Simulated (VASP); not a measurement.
# Pt7Se16 (a cell with a defect) in VASP: single point with PBE

Aim: the single point of Pt7Se16 (a cell with a defect) with PBE.

Everything below comes from runs of VASP 6.6.1. Logs are shortened: lines on timing, memory, paths and dates and some standing lists are left out, and cuts for length are marked.

### Step 1. The cell of the first run

The cell holds a defect, 23 atoms: a = 7.571 Å, b = 7.571 Å, c = 10.219 Å, α = 90.00°, β = 90.00°, γ = 120.00°.

### Step 2. Single point, PBE

INCAR reads:

```
PREC     = Accurate       # precision mode
ENCUT    = 400            # plane-wave cutoff, eV
EDIFF    = 1E-6           # SCF threshold, eV
ISMEAR   = 1              # smearing method
SIGMA    = 0.15           # smearing width, eV
LREAL    = False          # projectors in reciprocal space
LASPH    = True           # aspherical terms in the spheres
NELM     = 120            # most SCF steps
ALGO     = Normal         # electronic algorithm
ISIF     = 2              # what is computed and relaxed
LWAVE    = False          # write WAVECAR
LCHARG   = False          # write CHGCAR
GGA      = PE             # functional
NBANDS   = 100            # bands
GGA_COMPAT= False
```

KPOINTS reads:

```
Automatic mesh
0
Gamma
  2 2 2
```

POSCAR reads:

```
Pt7Se16
1.0
    7.5714369000      0.0000005200      0.0000000000
   -3.7857180000      6.5570569600      0.0000000000
    0.0000000000      0.0000000000     10.2189400000
Se Pt
16 7
Direct
    0.1358500892      0.3148436779      0.1368270095
    0.3299299323      0.1598440939      0.3780072101
    0.1623323125      0.3261293792      0.6221328240
    0.3422927840      0.1841999893      0.8846461570
    0.1666155249      0.8329154294      0.1258173548
    0.3350592918      0.6716333033      0.3762115249
    0.1543684849      0.8084823652      0.6618242205
    0.3199561048      0.6829548471      0.8615554059
    0.6792607649      0.3148974699      0.1368662503
    0.8447449864      0.1892775323      0.3365112233
    0.6639268335      0.3261952226      0.6221815570
    0.8326284147      0.1649358201      0.8724456744
    0.6570511246      0.8136599531      0.1136618867
    0.8366480553      0.6716250281      0.3761717947
    0.6690340566      0.8380019703      0.6203364537
    0.8632539762      0.6829217099      0.8615146972
   -0.0003605106     -0.0010599267     -0.0008765097
   -0.0005146215     -0.0011404506      0.4991745719
   -0.0004342698      0.4988873850     -0.0008309081
   -0.0005254989      0.4988721343      0.4991711469
    0.4996668004     -0.0010463932     -0.0008166209
    0.4995207795     -0.0010505109      0.4991582297
    0.4995148640      0.4989178469      0.4991778991
```

Potentials or basis: VASP PAW PBE potentials, release 64 (Se, Pt).

The run is started by

```sh
$ cat potpaw_PBE.64/Se/POTCAR potpaw_PBE.64/Pt/POTCAR > POTCAR
$ mpirun -np 1 vasp_std > vasp.out
```

OUTCAR:

```text
PREC = Accurate
   ENCUT = 400
   EDIFF = 1E-6
   ISMEAR = 1
   LREAL = False
   LASPH = True
   NELM = 120
   ISIF = 2
   GGA = PE

 ion  position               nearest neighbor table
   1  0.136  0.315  0.137-  17 2.51  19 2.53
   2  0.330  0.160  0.378-  18 2.50  22 2.50  23 2.54
   3  0.162  0.326  0.622-  18 2.49  20 2.53  23 2.54
   4  0.342  0.184  0.885-  17 2.54  21 2.54
   5  0.167  0.833  0.126-  21 2.54  17 2.54  19 2.54
   6  0.335  0.672  0.376-  22 2.49  20 2.53  23 2.54
   7  0.154  0.808  0.662-  20 2.62  22 2.81  18 2.81
   8  0.320  0.683  0.862-  21 2.51  19 2.53
   9  0.679  0.315  0.137-  21 2.51  19 2.53
  10  0.845  0.189  0.337-  20 2.62  18 2.81  22 2.81
  11  0.664  0.326  0.622-  22 2.49  20 2.53  23 2.54
  12  0.833  0.165  0.872-  17 2.54  21 2.54  19 2.54
  13  0.657  0.814  0.114-  17 2.54  21 2.54
  14  0.837  0.672  0.376-  18 2.49  20 2.53  23 2.54
  15  0.669  0.838  0.620-  18 2.50  22 2.50  23 2.54
  16  0.863  0.683  0.862-  17 2.51  19 2.53
  17  1.000  0.999  0.999-   1 2.51  16 2.51  13 2.54   4 2.54  12 2.54   5 2.54
  18  0.999  0.999  0.499-   3 2.49  14 2.49   2 2.50  15 2.50  10 2.81   7 2.81
  19  1.000  0.499  0.999-   1 2.53  16 2.53   9 2.53   8 2.53  12 2.54   5 2.54
  20  0.999  0.499  0.499-   6 2.53  11 2.53   3 2.53  14 2.53  10 2.62   7 2.62
  21  0.500  0.999  0.999-   9 2.51   8 2.51   4 2.54  13 2.54   5 2.54  12 2.54
  22  0.500  0.999  0.499-  11 2.49   6 2.49  15 2.50   2 2.50   7 2.81  10 2.81
  23  0.500  0.499  0.499-  11 2.54  14 2.54   6 2.54   3 2.54  15 2.54   2 2.54

  LATTYP: Found a hexagonal cell.
 ALAT       =     7.5714369000
 C/A-ratio  =     1.3496698361

  Lattice vectors:

 A1 = (   7.5714369000,   0.0000005200,   0.0000000000)
 A2 = (  -3.7857180000,   6.5570569600,   0.0000000000)
 A3 = (   0.0000000000,   0.0000000000,  10.2189400000)

Analysis of symmetry for initial positions (statically):
=====================================================================
 Subroutine PRICEL returns:
 Original cell was already a primitive cell.

 Routine SETGRP: Setting up the symmetry group for a
 hexagonal supercell.

 Subroutine GETGRP returns: Found  1 space group operations
 (whereof  1 operations were pure point group operations)
 out of a pool of 24 trial point group operations.

The static configuration has the point symmetry C_1 .

Analysis of symmetry for dynamics (positions and initial velocities):
[... 132 lines left out ...]
   LSORBIT =      F    spin-orbit coupling
   LASPH  =      T    aspherical Exc in radial PAW
   ENCUT  =  400.0 eV  29.40 Ry    5.42 a.u.  12.35 12.35 16.66*2*pi/ulx,y,z
   NELM   =    120;   NELMIN=  2; NELMDL= -5     # of ELM steps
   EDIFF  = 0.1E-05   stopping-criterion for ELM
   LREAL  =      F    real-space projection
[... 7 lines left out ...]
   TEBEG  =    0.0;   TEEND  =   0.0 temperature during run
   PSTRESS=    0.0 pullay stress
   NELECT =     166.0000    total number of electrons
   NUPDOWN=      -1.0000    fix difference up-down
   EMIN   =  10.00;   EMAX   =-10.00  energy-range for DOS
   EFERMI =   0.00;   METHOD = LEGACY
   ISMEAR =     1;   SIGMA  =   0.15  broadening in eV -4-tet -1-fermi 0-gaus
   EFERMI_NEDOS =   21; number of points for ismear=-14 and -15
   IALGO  =     38    algorithm
   IMIX   =      4    mixing-type and parameters
     AMIX     =   0.40;   BMIX     =  1.00
     AMIX_MAG =   1.60;   BMIX_MAG =  1.00
  volume/ion in A,a.u.               =      22.06       148.85
  Fermi-wavevector in a.u.,A,eV,Ry     =   1.128097  2.131794 17.314816  1.272603
  Thomas-Fermi vector in A             =   2.264786
   LORBIT       =      0    0 simple, 1 ext, 2 COOP (PROOUT), +10 PAW based schemes
   GGA     = PE    functional components
   LHFCALC =     F    Hartree Fock is set to
   AEXX    =    0.0000 exact exchange contribution
   IVDW    =     0    specifies the selected vdW correction
   LEPSILON=     F    determine dielectric tensor
   LRPA    =     F    only Hartree local field effects (RPA)
 non-spin polarized calculation
 Methfessel and Paxton  Order N= 1 SIGMA  =   0.15
  energy-cutoff  :      400.00
  volume of cell :      507.33
 maximum number of plane-waves:      9274
 NGX is ok and might be reduce to    50

 number of electron     166.0000009 magnetization

 Free energy of the ion-electron system (eV)
  ---------------------------------------------------
  ext. energy  EPLUGINS =         0.00000000
  ---------------------------------------------------
  free energy    TOTEN  =      -105.33890819 eV

  energy without entropy =     -105.34095577  energy(sigma->0) =     -105.33959072

 E-fermi :   5.0733     XC(G=0): -10.2045

 val. band max:        5.0640861833   @ k =   0.0000   0.5000   0.0000
 cond. band min:       5.1591541092   @ k =   0.0000   0.0000   0.0000
 fundamental gap:      0.0950679259
 Fermi energy:         5.0733091470

 k-point     1 :       0.0000    0.0000    0.0000
  band No.  band energies     occupation
      1      -9.8777      2.00000
      2      -9.1311      2.00000
      3      -8.9111      2.00000
      4      -8.5591      2.00000
      5      -8.3507      2.00000
      6      -8.2886      2.00000
[... 773 lines left out ...]
     94       6.8338     -0.00000
     95       6.9367     -0.00000
 [bands above 95 left out]

------------------------ aborting loop because EDIFF is reached ----------------------------------------

  FORCE on cell =-STRESS in cart. coord.  units (eV):
  Direction    XX          YY          ZZ          XY          YZ          ZX
  --------------------------------------------------------------------------------------
  -------------------------------------------------------------------------------------
  Total       -1.9073666     -1.0379993     -7.3127582      0.0036959      0.8456083     -0.0046783
  in kB       -6.0235376     -3.2780420    -23.0939735      0.0116719      2.6704639     -0.0147743
  external PRESSURE =     -10.7985177 kB  Pullay stress =       0.0000000 kB

 VOLUME and BASIS-vectors are now :
 -----------------------------------------------------------------------------
  energy-cutoff  :      400.00
  volume of cell :      507.33
      direct lattice vectors                 reciprocal lattice vectors
     7.571436900  0.000000520  0.000000000     0.132075321  0.076253710  0.000000000
    -3.785718000  6.557056960  0.000000000    -0.000000010  0.152507438  0.000000000
     0.000000000  0.000000000 10.218940000     0.000000000  0.000000000  0.097857508

 POSITION                                       TOTAL-FORCE (eV/Angst)
 -----------------------------------------------------------------------------------
     -0.16333      2.06445      1.39823         0.009928      0.006826     -0.006548
      1.89292      1.04811      3.86283         0.002735      0.000465     -0.000816
     -0.00555      2.13845      6.35754        -0.002582     -0.000264      0.006486
      1.89432      1.20781      9.04015        -0.000689      0.024271     -0.007626
     -1.89166      5.46147      1.28572        -0.000204      0.005995      0.001872
     -0.00573      4.40394      3.84448        -0.001906      0.002471     -0.005987
[... 15 lines left out ...]
      0.00035      6.55017      5.10087        -0.000153     -0.001343      0.001207
      1.89328      3.27143      5.10107        -0.002268     -0.000476     -0.000322
 -----------------------------------------------------------------------------------
    total drift:                               -0.000013      0.000205     -0.000259

  FREE ENERGIE OF THE ION-ELECTRON SYSTEM (eV)
  ---------------------------------------------------
  free  energy   TOTEN  =      -105.3389081896 eV

  energy  without entropy=     -105.3409557737  energy(sigma->0) =     -105.33959072
```

Wall time 9.3 min (1 thread of Oxide Virtual Turin-like, shared host); peak memory 0.49 GiB.

What came out:

```yaml
Free_energy: -105.3389 eV
Pressure: -1.1 GPa
Largest_force: 0.025 eV/Å
Band_gap_on_the_k_mesh: 0.04 eV
```

Forces on the atoms (eV/Å):
```
Se   0.010  0.007 -0.007
Se   0.003  0.000 -0.001
Se  -0.003  0.000  0.006
Se  -0.001  0.024 -0.008
Se   0.000  0.006  0.002
Se  -0.002  0.002 -0.006
Se  -0.002  0.003  0.004
Se   0.009 -0.006  0.005
Se  -0.008  0.004 -0.008
Se  -0.002 -0.003 -0.004
Se   0.003 -0.002  0.002
Se  -0.001 -0.006  0.002
Se  -0.002 -0.024  0.007
Se   0.003  0.001 -0.003
Se   0.000 -0.002  0.000
Se  -0.008 -0.005  0.005
Pt   0.001 -0.001  0.001
Pt   0.001  0.001  0.000
Pt   0.001  0.003  0.000
Pt   0.001  0.001  0.000
Pt  -0.001 -0.002 -0.001
Pt   0.000 -0.001  0.001
Pt  -0.002  0.000  0.000
```

Caveat: the k points lie up to 0.48 Å⁻¹ apart; the smearing spreads over this small gap; spin-orbit coupling is left out, which moves the levels of the heavy elements.

The gap in the log of VASP goes by the Fermi energy; the results here count the filled bands.